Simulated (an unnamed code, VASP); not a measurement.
## GaAs: VASP beside the unnamed code

INCAR

```
  PREC = Accurate
  ENCUT = 600
  EDIFF = 1E-6
  ISMEAR = -1
  SIGMA = 0.1
  LREAL = F
  LASPH = T
  NELM = 80
  ALGO = Normal
  ISIF = 3
  LWAVE = F
  LCHARG = F
  GGA = CA
  IBRION = 2
  NSW = 60
  EDIFFG = -0.005
```

Contents of KPOINTS:

```
regular mesh
0
Gamma
  13 13 13
```

POSCAR

```
GaAs
1.0
    0.0000000000      2.5094205343      2.5094205343
    2.5094205343      0.0000000000      2.5094205343
    2.5094205343      2.5094205343      0.0000000000
Ga As
1 1
Direct
    0.0000000000      0.0000000000      0.0000000000
    0.5000000000      0.5000000000      0.5000000000
```

Input for the unnamed code:

```yaml
crystal:
  lattice:
    - [0.0, 2.5094205343, 2.5094205343]
    - [2.5094205343, 0.0, 2.5094205343]
    - [2.5094205343, 2.5094205343, 0.0]
  atoms:
    - { symbol: Ga, position: [0.0, 0.0, 0.0] }
    - { symbol: As, position: [0.5, 0.5, 0.5] }
kpoints:
  mp_grid: { grid: [13, 13, 13] }
scf:
  occupations: { method: fermi_dirac, width: 0.1 }
hamiltonian:
  xc: lda
  pseudopotentials: { kind: paw }
output:
  forces: true
  stress: true
relax:
  f_tol: 0.005
  max_steps: 40
  cell: {}
```

Alike in both runs: task relaxation of cell and atoms; functional LDA; k mesh 13 × 13 × 13; occupations fermi-dirac, width 0.1 eV; no spin polarisation.

|  | VASP | unnamed code |
| --- | --- | --- |
| version | VASP 6.6.1 | unnamed code |
| potentials or method | VASP PAW LDA potentials, release 64 (Ga_d, As) | PAW with the unnamed code's default frozen-core files, scalar-relativistic |
| plane-wave cutoff (eV) | 600 | 420 |
| valence electrons in the cell | 18 | 28 |

The unnamed code gave:

* relaxed volume (Å³/atom): 18.17
* relaxed cell length with the largest relative difference (Å): 3.718

Estimate VASP's values.

relaxed volume (Å³/atom): 18.24; relaxed cell length with the largest relative difference (Å): 3.723.

LDA's correlation is that of Perdew and Zunger in VASP and of Perdew and Wang (1992) in the unnamed code. VASP's potentials hold 18 valence electrons a cell and the unnamed code's 28, so a difference there can come from the potentials and not from the codes.

Noted on VASP's run: the volume moved by over 15 %.

Cost of the runs:

|  | VASP | unnamed code |
| --- | --- | --- |
| wall time | not given | 24 s |
| run on | 1 core | 1 thread |
| processor | Intel Xeon 8259CL | Intel Xeon Platinum 8259CL (Skylake/Cascade Lake) |
| launch command | `mpirun -np 1 vasp_std > vasp.out` | `dft run input.yaml --threads 1 --pin off --max-ram 2048MiB --backend cpu --events-out ev --progress --plain --runs-dir out` |

Each time is that of a single run on a shared host, so it is rough. The unnamed code's time covers its whole relaxation, of 7 steps. The unnamed code was a development build.
